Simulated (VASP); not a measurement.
Wanted: the native input for a VASP 6.6.1 run.

| Property | Result |
| --- | --- |
| Task | single point |
| Functional | LDA |
| Potentials or basis | VASP PAW LDA potentials, release 64 (Pb_d) |
| Cutoff | 520 eV |
| k mesh | 8 × 8 × 8 |
| Occupations | fermi-dirac, width 0.05 eV |
| Spin | no spin polarisation |
| Dipole correction | no |
| Further INCAR settings | ALGO = Normal; EDIFF = 1e-07; NBANDS = 21 |

The structure of Pb lies in POSCAR:

```
Pb
1.0
   -0.0343900006      3.4218050552      3.4218050552
    3.4218050552     -0.0343900006      3.4218050552
    3.4218050552      3.4218050552     -0.0343900006
Pb
2
Direct
    0.0000000000      0.0000000000      0.0000000000
    0.2500000000      0.2500000000      0.2500000000
```

This cell differs from its parent crystal: equal xy, yz and zx shear strains of -1 %.

These files were run (other wordings do the same):

INCAR

```
PREC = Accurate
ENCUT = 520
EDIFF = 1E-7
ISMEAR = -1
SIGMA = 0.05
LREAL = False
LASPH = True
NELM = 80
ALGO = Normal
ISIF = 2
LWAVE = False
LCHARG = False
GGA = CA
NBANDS = 21
```

KPOINTS

```
regular mesh
0
Gamma
  8 8 8
```

Potentials or basis: VASP PAW LDA potentials, release 64 (Pb_d).

Run with:

```bash
$ cat potpaw_LDA.64/Pb_d/POTCAR > POTCAR
$ mpirun -np 1 vasp_std > vasp.out
```

It gave:

```
Pressure               : -0.7 GPa
Largest force          : 0.115 eV/Å
Band gap on the k mesh : zero (bands 14 and 15 overlap by 1.20 eV)
```

Caveat: the cell differs from its parent crystal (equal xy, yz and zx shear strains of -1 %); spin-orbit coupling is left out, which moves the levels of the heavy elements.

Run time: 2.9 min on 1 thread of Intel Xeon 8259CL, with other jobs on the host, peak memory 0.19 GiB.
